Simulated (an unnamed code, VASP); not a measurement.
**EuH: VASP beside the unnamed code**

```
Eu H
1.0
     3.05249    0.10494    0.06507
     0.10494    3.15809    0.16308
     0.06507    0.16308    3.07659
Eu H
1 1
Direct
  0.51387 0.43646 0.62949
  0.99280 0.87171 0.14160
```

Alike in both runs: task single point; functional PBE; k mesh 3 × 3 × 3; no spin polarisation.

|  | VASP | unnamed code |
| --- | --- | --- |
| version | VASP 6.6.1 | unnamed-code development build |
| potentials or method | VASP PAW PBE potentials, release 64 (Eu, H) | plane waves with PAW files of the unnamed code's default generated set |
| plane-wave cutoff (eV) | 600 | 420 |
| occupations | fermi-dirac, width 0.15 eV | fermi-dirac |

VASP gave:

```
pressure (GPa)                                                : -3.7
traceless stress, the component that is largest in VASP (GPa) : 1.68
rms of the force components (eV/Å)                            : 0.102
```

Task: What did the unnamed code give for the same quantities?

Result: Pressure (GPa): -4.0; traceless stress, the component that is largest in VASP (GPa): 1.71; rms of the force components (eV/Å): 0.101.

Atom by atom the forces differ by 0.001 eV/Å (rms over components). The unnamed code's warnings: cutoff auto derived.

The k mesh is coarse, so the values compare programs but aren't converged. Spin-orbit coupling is off throughout.
